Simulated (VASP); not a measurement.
Runs of VASP 6.6.1 on LiF. Symmetry: F-43m, No. 216, cubic system. The conventional cell has a = 4.289 Å, b = 4.289 Å, c = 4.289 Å, α = 90.00°, β = 90.00°, γ = 90.00°. Li (site symmetry -43m) has 4 F at 1.86 Å within 2.5 Å. Within 2.5 Å of F (site symmetry -43m) lie 4 Li at 1.86 Å. 

```csv
level,potentials or basis,k mesh,cutoff (eV),gap on the mesh (eV),pressure (GPa)
LDA,"VASP PAW LDA potentials, release 64 (Li_sv, F)",4 × 4 × 4,750,7.60,-3.8
r2SCAN,"VASP PAW PBE potentials, release 64 (Li_sv, F)",6 × 6 × 6,830,8.76,0.0
LDA,"VASP PAW LDA potentials, release 64 (Li_sv, F)",6 × 6 × 6,750,7.60,-3.8
PBEsol,"VASP PAW PBE potentials, release 64 (Li_sv, F)",6 × 6 × 6,750,7.74,(a)
PBE,"VASP PAW PBE potentials, release 64 (Li_sv, F)",10 × 10 × 10,750,(b),2.6
```

Alike in all rows: task single point; no spin polarisation; cell as given; smearing gaussian 0.01 eV.

Problem. Fill in the values left out.

Solution. (a) 0.7; (b) 7.92.

Caveats: some runs use coarse meshes; the PAW data sets were made with another functional, which shifts forces and pressure a little (some runs).

A k mesh can miss the band edges.

Wall-clock times with 2 atoms in the input: LDA single point (2 runs), 6.2 to 12 s each; PBEsol single point, 12 s; PBE single point, 26 s; r2SCAN single point, 54 s. They ran on one MPI rank of Intel Xeon Platinum 8375C (Ice Lake). Each time covers all that its run computed. The hosts were shared with other jobs, which can slow a run.
